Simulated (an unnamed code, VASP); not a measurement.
One calculation of In, two programs

The input INCAR:

```
SYSTEM = In
  PREC = Accurate
  ENCUT = 600
  EDIFF = 1E-6
  ISMEAR = -1
  SIGMA = 0.05
  LREAL = .FALSE.
  LASPH = .TRUE.
  NELM = 80
  ALGO = Fast
  ISIF = 3
  LWAVE = .FALSE.
  LCHARG = .FALSE.
  GGA = B5
  ALDAX = 1.0
  AGGAX = 1.0
  AGGAC = 1.0
  ALDAC = 0.0
  IBRION = 2
  NSW = 60
  EDIFFG = -0.01
```

The input KPOINTS:

```
regular mesh
0
G
  10 10 10
  0 0 0
```

POSCAR

```
In
1.0
   -1.8825252400      1.8825252400      1.8825252400
    1.8825252400     -1.8825252400      1.8825252400
    1.8825252400      1.8825252400     -1.8825252400
In
1
Direct
    0.0000000000      0.0000000000      0.0000000000
```

The input input.yaml:

```yaml
crystal:
  lattice:
    - [-1.88252524, 1.88252524, 1.88252524]
    - [1.88252524, -1.88252524, 1.88252524]
    - [1.88252524, 1.88252524, -1.88252524]
  atoms:
    - { symbol: In, position: [0.0, 0.0, 0.0] }
hamiltonian:
  xc: blyp
  pseudopotentials: { kind: paw }
kpoints:
  mp_grid: { grid: [10, 10, 10] }
scf:
  occupations: { method: fermi_dirac, width: 0.05 }
output:
  forces: true
  stress: true
  eigenvalues: true
relax:
  f_tol: 0.01
  max_steps: 40
  cell: { stress_tol: 0.05 }
```

Alike in both runs: task relaxation of cell and atoms; functional BLYP; k mesh 10 × 10 × 10; occupations fermi-dirac, width 0.05 eV; no spin polarisation.

|  | VASP | unnamed code |
| --- | --- | --- |
| version | VASP 6.6.1 | unnamed code |
| potentials or method | VASP PAW PBE potentials, release 64 (In_d) | unnamed-code PAW |
| plane-wave cutoff (eV) | 600 | 420 |
| valence electrons in the cell | 13 | 13 |

```csv
,VASP,unnamed code,unnamed code less VASP
"gap on the k mesh at the Fermi level, each at its own relaxed structure (eV)",none,none,-
relaxed volume (Å³/atom),31.36,31.40,+0.041
relaxed cell length with the largest relative difference (Å),3.441,3.442,+0.0015
```

VASP's potentials were made for PBE, not for BLYP. A gap of «none» marks a metal or a gap that the smearing closes.

Noted on VASP's run: the volume moved by over 15 %. Noted on the unnamed code's run: the volume moved by over 15 %; the plane-wave basis is chosen anew once the cell has moved, so the energies of steps on either side of that aren't comparable.

Run times:

- unnamed code: 3.4 s of wall time on 2 threads of an Arm Neoverse V1, started by `dft run input.yaml --threads 2 --pin off --max-ram 5632MiB --backend cpu --events-out ev --progress --plain --runs-dir out`.

Each time is that of a single run on a shared host, so it is rough. The unnamed code's time covers its whole relaxation, of 5 steps. The unnamed code was a development build. These times show the scale of the cost.
